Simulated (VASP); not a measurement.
Wanted: the native input for a VASP 6.6.1 run.

```yaml
Task: single point
Functional: HSE06
Potentials_or_basis: VASP PAW PBE potentials, release 64 (Cd, Te)
Cutoff: 400 eV
k_mesh: 4 × 4 × 4
Occupations: gaussian, width 0.01 eV
Spin: no spin polarisation
Dipole_correction: no
Grid_for_exact_exchange_PRECFOCK: Normal
Further_INCAR_settings: ALGO = Normal; EDIFF = 1e-06; NBANDS = 16
Share_of_exact_exchange: 0.25
Screening_parameter: 0.2079 1/Å
```

Crystal: CdTe.

```
Cd Te
1.0
    -0.01589    3.22871    3.26737
     3.22871   -0.01589    3.26737
     3.21282    3.21282    0.00000
Cd Te
1 1
Direct
  0.99901 0.99901 0.00099
  0.25099 0.25099 0.24901
```

One way to write it, as run:

POSCAR

```
CdTe
1.0
   -0.0158867363      3.2287086296      3.2673714899
    3.2287086296     -0.0158867363      3.2673714899
    3.2128218933      3.2128218933      0.0000000000
Cd Te
1 1
Direct
   -0.0009863587     -0.0009863587      0.0009863587
    0.2509863587      0.2509863587      0.2490136413
```

INCAR.step1

```
PREC = Accurate
ENCUT = 400
EDIFF = 1E-5
ISMEAR = 0
SIGMA = 0.01
LREAL = False
LASPH = True
NELM = 120
ALGO = Normal
ISIF = 2
LWAVE = True
LCHARG = False
GGA = PE
NBANDS = 16
GGA_COMPAT = False
```

INCAR.step2

```
PREC = Accurate
ENCUT = 400
EDIFF = 1E-6
ISMEAR = 0
SIGMA = 0.01
LREAL = False
LASPH = True
NELM = 120
ALGO = Normal
ISIF = 2
LWAVE = False
LCHARG = False
GGA = PE
LHFCALC = True
HFSCREEN = 0.2079
PRECFOCK = Normal
ISTART = 1
NBANDS = 16
GGA_COMPAT = False
```

KPOINTS

```
regular mesh
0
Gamma
  4 4 4
```

Potentials or basis: VASP PAW PBE potentials, release 64 (Cd, Te).

Run with:

```console
$ cat potpaw_PBE.64/Cd/POTCAR potpaw_PBE.64/Te/POTCAR > POTCAR
$ cp INCAR.step1 INCAR
$ mpirun -np 1 vasp_std > vasp.out
$ cp INCAR.step2 INCAR
$ mpirun -np 1 vasp_std > vasp.out
```

Results of the run:

| Quantity | Value |
| --- | --- |
| Pressure | 1.4 GPa |
| Band gap on the k mesh | 1.52 eV |

Caveat: the k points lie up to 0.42 Å⁻¹ apart; the PAW data sets were made with another functional, which shifts forces and pressure a little; spin-orbit coupling is left out, which moves the levels of the heavy elements.

Run time: 17 min on 1 thread of Oxide Virtual Turin-like Processor, on a shared host, peak memory 0.25 GiB.
